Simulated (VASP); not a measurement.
# GaSb (F-43m) in VASP: single point with r2SCAN

Aim: the single point of GaSb with r2SCAN.

Everything below comes from runs of VASP 6.6.1. Logs are shortened: lines on timing, memory, paths and dates and some standing lists are left out, and cuts for length are marked.

## Step 1: The cell of the first run

It takes space group F-43m (No. 216, cubic). The conventional cell has a = 6.030 Å, b = 6.030 Å, c = 6.030 Å, α = 90.00°, β = 90.00°, γ = 90.00°. Within 3.4 Å of Ga (site symmetry -43m) lie 4 Sb at 2.61 Å. Within 3.4 Å of Sb (site symmetry -43m) lie 4 Ga at 2.61 Å.

## Step 2: Single point, r2SCAN, collinear spin

The input, POSCAR:

```
GaSb
1.0
    0.0000000000      3.0151855539      3.0151855539
    3.0151855539      0.0000000000      3.0151855539
    3.0151855539      3.0151855539      0.0000000000
Ga Sb
1 1
Direct
    0.0000000000      0.0000000000      0.0000000000
    0.7500000000      0.7500000000      0.7500000000
```

The input, INCAR.step1:

```
SYSTEM = GaSb
PREC = Accurate ; ENCUT = 550
ISMEAR = -1 ; SIGMA = 0.15
LREAL = .FALSE. ; LASPH = .TRUE.
NELM = 200 ; ISPIN = 2
MAGMOM = 0.2 0.2 ; NBANDS = 20
GGA = PE ; ALGO = Normal
EDIFF = 1E-5 ; LWAVE = .TRUE.
LCHARG = .FALSE. ; GGA_COMPAT = .FALSE.
```

The input, INCAR.step2:

```
SYSTEM = GaSb
PREC = Accurate ; ENCUT = 550
EDIFF = 1E-6 ; ISMEAR = -1
SIGMA = 0.15 ; LREAL = .FALSE.
LASPH = .TRUE. ; NELM = 200
ALGO = Normal ; ISIF = 2
LWAVE = .FALSE. ; LCHARG = .FALSE.
ISPIN = 2 ; MAGMOM = 0.2 0.2
LORBIT = 11 ; METAGGA = R2SCAN
LMIXTAU = .TRUE. ; NBANDS = 20
ISTART = 1 ; GGA_COMPAT = .FALSE.
```

The input, KPOINTS:

```
Automatic mesh
0
G
  12 12 12
  0 0 0
```

Potentials or basis: VASP PAW PBE potentials, release 64 (Ga_d, Sb).

On the command line:

```
$ cat potpaw_PBE.64/Ga_d/POTCAR potpaw_PBE.64/Sb/POTCAR > POTCAR
$ cp INCAR.step1 INCAR
$ mpirun -np 1 vasp_std > vasp.out
$ cp INCAR.step2 INCAR
$ mpirun -np 1 vasp_std > vasp.out
```

OUTCAR:

```text
SYSTEM = GaSb
   PREC = Accurate
   ENCUT = 550
   EDIFF = 1E-6
   ISMEAR = -1
   LREAL = .FALSE.
   LASPH = .TRUE.
   NELM = 200
   ISIF = 2
   ISPIN = 2
   LORBIT = 11
   METAGGA = R2SCAN
   ISTART = 1

 ion  position               nearest neighbor table
   1  0.000  0.000  0.000-   2 2.61   2 2.61   2 2.61   2 2.61
   2  0.750  0.750  0.750-   1 2.61   1 2.61   1 2.61   1 2.61

  LATTYP: Found a face centered cubic cell.
 ALAT       =     6.0303711078

  Lattice vectors:

 A1 = (   0.0000000000,   3.0151855539,   3.0151855539)
 A2 = (   3.0151855539,   0.0000000000,   3.0151855539)
 A3 = (   3.0151855539,   3.0151855539,   0.0000000000)

Analysis of symmetry for initial positions (statically):
=====================================================================
 Subroutine PRICEL returns:
 Original cell was already a primitive cell.

 Routine SETGRP: Setting up the symmetry group for a
 face centered cubic supercell.

 Subroutine GETGRP returns: Found 24 space group operations
 (whereof 24 operations were pure point group operations)
 out of a pool of 48 trial point group operations.

The static configuration has the point symmetry T_d .

Analysis of symmetry for dynamics (positions and initial velocities):
=====================================================================
 Subroutine PRICEL returns:
 Original cell was already a primitive cell.

 Routine SETGRP: Setting up the symmetry group for a
 face centered cubic supercell.

 Subroutine GETGRP returns: Found 24 space group operations
 (whereof 24 operations were pure point group operations)
 out of a pool of 48 trial point group operations.

The dynamic configuration has the point symmetry T_d .

Analysis of structural, dynamic, and magnetic symmetry:
=====================================================================
 Subroutine PRICEL returns:
 Original cell was already a primitive cell.

 Routine SETGRP: Setting up the symmetry group for a
 face centered cubic supercell.

 Subroutine GETGRP returns: Found 24 space group operations
 (whereof 24 operations were pure point group operations)
 out of a pool of 48 trial point group operations.

The overall configuration has the point symmetry T_d .

 Subroutine INISYM returns: Found 24 space group operations
 (whereof 24 operations are pure point group operations),
 and found     1 'primitive' translations

----------------------------------------------------------------------------------------

                                     Primitive cell

  volume of cell :      54.8242

  direct lattice vectors                    reciprocal lattice vectors
     0.000000000  3.015185554  3.015185554    -0.165827274  0.165827274  0.165827274
     3.015185554  0.000000000  3.015185554     0.165827274 -0.165827274  0.165827274
     3.015185554  3.015185554  0.000000000     0.165827274  0.165827274 -0.165827274

  length of vectors
     4.264116303  4.264116303  4.264116303     0.287221263  0.287221263  0.287221263

  position of ions in fractional coordinates (direct lattice)
     0.000000000  0.000000000  0.000000000
     0.750000000  0.750000000  0.750000000

  ion indices of the primitive-cell ions
   primitive index   ion index
                 1           1
                 2           2

----------------------------------------------------------------------------------------

 KPOINTS: Automatic mesh

Automatic generation of k-mesh.
 Grid dimensions read from file:
 generate k-points for:   12   12   12

 Generating k-lattice:

  Cartesian coordinates                     Fractional coordinates (reciprocal lattice)
    -0.013818939  0.013818939  0.013818939     0.083333333  0.000000000  0.000000000
     0.013818939 -0.013818939  0.013818939     0.000000000  0.083333333  0.000000000
     0.013818939  0.013818939 -0.013818939     0.000000000  0.000000000  0.083333333

  Length of vectors
     0.023935105  0.023935105  0.023935105

  Shift w.r.t. Gamma in fractional coordinates (k-lattice)
     0.000000000  0.000000000  0.000000000

 Subroutine IBZKPT returns following result:
 ===========================================

 Found     72 irreducible k-points:

 Following reciprocal coordinates:
            Coordinates               Weight
  0.000000  0.000000  0.000000      1.000000
  0.083333  0.000000  0.000000      8.000000
  0.166667  0.000000  0.000000      8.000000
  0.250000  0.000000  0.000000      8.000000
  0.333333  0.000000  0.000000      8.000000
  0.416667  0.000000  0.000000      8.000000
[... 16 lines left out ...]
  0.500000  0.166667  0.000000     24.000000
 -0.416667  0.166667  0.000000     24.000000
 [... further k-points ...]
   k-points           NKPTS =     72   k-points in BZ     NKDIM =     72   number of bands    NBANDS=     20
   number of dos      NEDOS =    301   number of ions     NIONS =      2
   total plane-waves  NPLWV =  46656
   dimension x,y,z NGX =    36 NGY =   36 NGZ =   36
   dimension x,y,z NGXF=    72 NGYF=   72 NGZF=   72
   ions per type =               1   1
   NGX,Y,Z   is equivalent  to a cutoff of  14.04, 14.04, 14.04 a.u.
   NGXF,Y,Z  is equivalent  to a cutoff of  28.07, 28.07, 28.07 a.u.
 SYSTEM =  GaSb
   PREC   = accura    normal or accurate (medium, high low for compatibility)
   ISTART =      1    job   : 0-new  1-cont  2-samecut
   ICHARG =      0    charge: 1-file 2-atom 10-const
   ISPIN  =      2    spin polarized calculation?
   LNONCOLLINEAR =      F non collinear calculations
   LSORBIT =      F    spin-orbit coupling
   LASPH  =      T    aspherical Exc in radial PAW
   ENCUT  =  550.0 eV  40.42 Ry    6.36 a.u.   8.15  8.15  8.15*2*pi/ulx,y,z
   NELM   =    200;   NELMIN=  2; NELMDL=  0     # of ELM steps
   EDIFF  = 0.1E-05   stopping-criterion for ELM
   LREAL  =      F    real-space projection
   EDIFFG = 0.1E-04   stopping-criterion for IOM
   NSW    =      0    number of steps for IOM
   IBRION =     -1    ionic relax: 0-MD 1-quasi-New 2-CG
   NFREE  =      0    steps in history (QN), initial steepest desc. (CG)
   ISIF   =      2    stress and relaxation
   ISYM   =      2    0-nonsym 1-usesym 2-fastsym
   POTIM  = 0.5000    time-step for ionic-motion
   TEBEG  =    0.0;   TEEND  =   0.0 temperature during run
   PSTRESS=    0.0 pullay stress
   NELECT =      18.0000    total number of electrons
   NUPDOWN=      -1.0000    fix difference up-down
   EMIN   =  10.00;   EMAX   =-10.00  energy-range for DOS
   EFERMI =   0.00;   METHOD = LEGACY
   ISMEAR =    -1;   SIGMA  =   0.15  broadening in eV -4-tet -1-fermi 0-gaus
   EFERMI_NEDOS =   21; number of points for ismear=-14 and -15
   IALGO  =     38    algorithm
   IMIX   =      4    mixing-type and parameters
     AMIX     =   0.40;   BMIX     =  1.00
     AMIX_MAG =   1.60;   BMIX_MAG =  1.00
  volume/ion in A,a.u.               =      27.41       184.99
  Fermi-wavevector in a.u.,A,eV,Ry     =   1.129384  2.134226 17.354342  1.275508
  Thomas-Fermi vector in A             =   2.266077
   LORBIT       =     11    0 simple, 1 ext, 2 COOP (PROOUT), +10 PAW based schemes
   METAGGA = R2SCAN    functional components
   LHFCALC =     F    Hartree Fock is set to
   AEXX    =    0.0000 exact exchange contribution
   IVDW    =     0    specifies the selected vdW correction
   LEPSILON=     F    determine dielectric tensor
   LRPA    =     F    only Hartree local field effects (RPA)
 spin polarized calculation
  energy-cutoff  :      550.00
  volume of cell :       54.82
 maximum number of plane-waves:      1639
 NGX is ok and might be reduce to    36

 number of electron      18.0000002 magnetization       0.0000000

 number of electron      18.0000002 magnetization      -0.0000000

 Free energy of the ion-electron system (eV)
  ---------------------------------------------------
  ext. energy  EPLUGINS =         0.00000000
  ---------------------------------------------------
  free energy    TOTEN  =       -37.57939341 eV

  energy without entropy =      -37.57691561  energy(sigma->0) =      -37.57815451

 E-fermi :   5.5282     XC(G=0):  -9.9250

 val. band max:        5.1430718644   @ k =   0.0000   0.0000   0.0000
 cond. band min:       5.9272432376   @ k =   0.0000   0.0000   0.0000
 fundamental gap:      0.7841713732
 Fermi energy:         5.5281503380

 spin component 1

 k-point     1 :       0.0000    0.0000    0.0000
  band No.  band energies     occupation
      1     -10.4426      1.00000
      2     -10.4426      1.00000
      3     -10.4426      1.00000
      4     -10.3780      1.00000
      5     -10.3780      1.00000
      6      -7.1123      1.00000
[... 12 lines left out ...]
     19      15.2918      0.00000
     20      18.1173      0.00000

 k-point     2 :       0.0833    0.0000    0.0000
  band No.  band energies     occupation
      1     -10.4451      1.00000
      2     -10.4415      1.00000
      3     -10.4415      1.00000
      4     -10.3781      1.00000
      5     -10.3781      1.00000
      6      -7.0327      1.00000
[... 12 lines left out ...]
     19      16.0855      0.00000
     20      18.7446      0.00000

 k-point     3 :       0.1667    0.0000    0.0000
  band No.  band energies     occupation
      1     -10.4520      1.00000
      2     -10.4387      1.00000
      3     -10.4387      1.00000
      4     -10.3784      1.00000
      5     -10.3784      1.00000
      6      -6.7982      1.00000
[... 12 lines left out ...]
     19      17.4350      0.00000
     20      20.1242      0.00000

 k-point     4 :       0.2500    0.0000    0.0000
  band No.  band energies     occupation
      1     -10.4611      1.00000
      2     -10.4351      1.00000
      3     -10.4351      1.00000
      4     -10.3785      1.00000
      5     -10.3785      1.00000
      6      -6.4251      1.00000
[... 429 lines left out ...]
 k-point    23 :       0.5000    0.1667    0.0000
  band No.  band energies     occupation
      1     -10.4823      1.00000
      2     -10.4258      1.00000
      3     -10.4241      1.00000
      4     -10.3817      1.00000
      5     -10.3770      1.00000
      6      -5.1251      1.00000
[... 12 lines left out ...]
     19      20.4073      0.00000
     20      21.7746      0.00000

 k-point    24 :      -0.4167    0.1667    0.0000
  band No.  band energies     occupation
      1     -10.4822      1.00000
      2     -10.4257      1.00000
      3     -10.4247      1.00000
      4     -10.3802      1.00000
      5     -10.3782      1.00000
      6      -5.0570      1.00000
[... 12 lines left out ...]
     19      19.2413      0.00000
     20      21.2499      0.00000

 [... further k-points ...]

 spin component 2

 k-point     1 :       0.0000    0.0000    0.0000
  band No.  band energies     occupation
      1     -10.4426      1.00000
      2     -10.4426      1.00000
      3     -10.4426      1.00000
      4     -10.3780      1.00000
      5     -10.3780      1.00000
      6      -7.1123      1.00000
[... 12 lines left out ...]
     19      15.2918      0.00000
     20      18.1173      0.00000

 k-point     2 :       0.0833    0.0000    0.0000
  band No.  band energies     occupation
      1     -10.4451      1.00000
      2     -10.4415      1.00000
      3     -10.4415      1.00000
      4     -10.3781      1.00000
      5     -10.3781      1.00000
      6      -7.0327      1.00000
[... 12 lines left out ...]
     19      16.0855      0.00000
     20      18.7446      0.00000

 k-point     3 :       0.1667    0.0000    0.0000
  band No.  band energies     occupation
      1     -10.4520      1.00000
      2     -10.4387      1.00000
      3     -10.4387      1.00000
      4     -10.3784      1.00000
      5     -10.3784      1.00000
      6      -6.7982      1.00000
[... 12 lines left out ...]
     19      17.4350      0.00000
     20      20.1242      0.00000

 k-point     4 :       0.2500    0.0000    0.0000
  band No.  band energies     occupation
      1     -10.4611      1.00000
      2     -10.4351      1.00000
      3     -10.4351      1.00000
      4     -10.3785      1.00000
      5     -10.3785      1.00000
      6      -6.4251      1.00000
[... 429 lines left out ...]
 k-point    23 :       0.5000    0.1667    0.0000
  band No.  band energies     occupation
      1     -10.4823      1.00000
      2     -10.4258      1.00000
      3     -10.4241      1.00000
      4     -10.3817      1.00000
      5     -10.3769      1.00000
      6      -5.1251      1.00000
[... 12 lines left out ...]
     19      20.4073      0.00000
     20      21.7746      0.00000

 k-point    24 :      -0.4167    0.1667    0.0000
  band No.  band energies     occupation
      1     -10.4822      1.00000
      2     -10.4257      1.00000
      3     -10.4247      1.00000
      4     -10.3802      1.00000
      5     -10.3782      1.00000
      6      -5.0570      1.00000
[... 12 lines left out ...]
     19      19.2413      0.00000
     20      21.2499      0.00000

 [... further k-points ...]
[... 5 lines left out ...]
  --------------------------------------------------------------------------------------
  -------------------------------------------------------------------------------------
  Total        1.0850774      1.0850774      1.0850774      0.0000000      0.0000000     -0.0000000
  in kB       31.7102148     31.7102148     31.7102148      0.0000000      0.0000000     -0.0000000
  external PRESSURE =      31.7102148 kB  Pullay stress =       0.0000000 kB

 VOLUME and BASIS-vectors are now :
 -----------------------------------------------------------------------------
  energy-cutoff  :      550.00
  volume of cell :       54.82
      direct lattice vectors                 reciprocal lattice vectors
     0.000000000  3.015185554  3.015185554    -0.165827274  0.165827274  0.165827274
     3.015185554  0.000000000  3.015185554     0.165827274 -0.165827274  0.165827274
     3.015185554  3.015185554  0.000000000     0.165827274  0.165827274 -0.165827274

 POSITION                                       TOTAL-FORCE (eV/Angst)
 -----------------------------------------------------------------------------------
      0.00000      0.00000      0.00000         0.000000      0.000000     -0.000000
      4.52278      4.52278      4.52278        -0.000000     -0.000000      0.000000
 -----------------------------------------------------------------------------------
    total drift:                                0.000000      0.000000      0.000000

  FREE ENERGIE OF THE ION-ELECTRON SYSTEM (eV)
  ---------------------------------------------------
  free  energy   TOTEN  =       -37.5793934102 eV

  energy  without entropy=      -37.5769156145  energy(sigma->0) =      -37.57815451

 total charge

# of ion       s       p       d       tot
------------------------------------------
    1        0.875   0.811   9.970  11.657
    2        1.102   1.387   0.032   2.521
--------------------------------------------------
tot          1.977   2.199  10.002  14.178

 magnetization (x)

# of ion       s       p       d       tot
------------------------------------------
    1       -0.000  -0.000   0.000  -0.000
    2        0.000   0.000  -0.000   0.000
--------------------------------------------------
tot         -0.000   0.000   0.000  -0.000
```

Wall time 14 min (1 thread of Oxide Virtual Turin-like, shared host); peak memory 0.32 GiB.

Results:

```
Free energy                                           : -37.5794 eV
Pressure                                              : 3.2 GPa
Band gap on the k mesh                                : 0.78 eV
Net moment                                            : 0.00 μB per cell
Valence electrons inside the program's atomic spheres : Ga 11.66; Sb 2.52
```

Caveat: the cell stands under pressure; semilocal functionals underestimate gaps, and a narrow one can read as zero; the PAW data sets were made with another functional, which shifts forces and pressure a little; spin-orbit coupling is left out, which moves the levels of the heavy elements. A k mesh can miss the band edges.
